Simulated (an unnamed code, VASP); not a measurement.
**Two plane-wave programs on AlRu**

```
Al Ru
1.0
     2.98250    0.00000    0.00000
     0.00000    2.98250    0.00000
     0.00000    0.00000    2.98250
Al Ru
1 1
Direct
  0.00000 0.00000 0.00000
  0.50000 0.50000 0.50000
```

Alike in both runs: task single point; functional PBEsol; k mesh 2 × 2 × 2; occupations gaussian, width 0.1 eV; no spin polarisation; Hubbard terms Ru d U = 7.5 eV.

|  | VASP | unnamed code |
| --- | --- | --- |
| version | VASP 6.6.1 | unnamed code |
| potentials or method | VASP PAW PBE potentials, release 64 (Al, Ru_sv) | scalar-relativistic, plane waves, PAW |
| plane-wave cutoff (eV) | 560 | 420 |
| valence electrons in the cell | 19 | 19 |

|  | VASP | unnamed code | unnamed code less VASP |
| --- | --- | --- | --- |
| gap on the k mesh at the Fermi level (eV) | none | none | - |
| pressure (GPa) | 4.7 | 4.8 | +0.11 |

VASP's potentials were made for PBE, not for PBEsol. The programs project onto different local orbitals, so the same U acts differently, and such runs can settle in different states. A gap of «none» marks a metal or a gap that the smearing closes. The unnamed code's warnings: filled band counts differ across k points.

The k mesh is coarse, so the values compare programs but aren't converged.

Time and hardware:

- unnamed code: 1.4 s of wall time on 1 thread (processor not recorded), started by `dft run input.yaml --threads 1 --pin off --max-ram 1331MiB --backend cpu --events-out ev --progress --plain --runs-dir out`.

Each time is that of a single run on a host shared with other jobs, which can slow it. A time includes anything else that the run computed. The unnamed code was a development build.
